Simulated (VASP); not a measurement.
Set up this calculation in VASP 6.6.1, as the native input.

```yaml
Task: single point
Functional: PBE
Potentials_or_basis: VASP PAW PBE potentials, release 64 (Zr_sv, B, S)
Cutoff: 420 eV
k_mesh: 3 × 3 × 3
Occupations: fermi-dirac, width 0.05 eV
Spin: no spin polarisation
Dipole_correction: no
Further_INCAR_settings: ALGO = Normal; EDIFF = 1e-06; NBANDS = 54
```

The structure of ZrBS lies in POSCAR:

```
ZrBS
1.0
    5.6443940000     -0.0568960000     -0.0621700000
   -0.0568960000      5.6816060000     -0.0950150000
   -0.0621700000     -0.0950150000      5.6976690000
Zr B S
4 4 4
Direct
    0.2881198108      0.3126900408      0.3271983074
    0.2381524579      0.6089353382      0.8322554240
    0.7964008541      0.1894430102      0.6679210689
    0.6892095738      0.9070646832      0.1621204935
    1.0354807760      1.1602877355      0.9920017430
    0.4656858583      0.0079456074      0.5670804397
    0.5418969728      0.3255742373      0.0659345376
   -0.0299770364      0.5307070700      0.4764305297
    0.5652893747      0.6028195083      0.4973449556
    0.9214426662      0.5355177009      0.1035329193
    0.0587091728      0.9007756993      0.4920728376
    0.4018262508      0.0319329515      0.9201193764
```

These files were run (other wordings do the same):

INCAR

```
PREC = Accurate
ENCUT = 420
EDIFF = 1E-6
ISMEAR = -1
SIGMA = 0.05
LREAL = F
LASPH = T
NELM = 120
ALGO = Normal
ISIF = 2
LWAVE = F
LCHARG = T
GGA = PE
LELF = T
LVHAR = T
NBANDS = 54
GGA_COMPAT = F
```

KPOINTS

```
regular mesh
0
Gamma
  3 3 3
```

Potentials or basis: VASP PAW PBE potentials, release 64 (Zr_sv, B, S).

Run with:

```console
$ cat potpaw_PBE.64/Zr_sv/POTCAR potpaw_PBE.64/B/POTCAR potpaw_PBE.64/S/POTCAR > POTCAR
$ mpirun -np 1 vasp_std > vasp.out
```

Results of the run:

```json
{"Pressure": "6.2 GPa", "Largest force": "4.167 eV/Å", "Band gap on the k mesh": "zero (bands 42 and 43 overlap by 0.75 eV)"}
```

Caveat: the k points lie up to 0.37 Å⁻¹ apart, too coarse for converged energies and pressures of a metal; forces of over 1 eV/Å act on the atoms, so gaps and moduli don't describe the material at rest.

Run time: 110 s on 1 thread of Intel Xeon 8481C (shared host), peak memory 0.28 GiB.
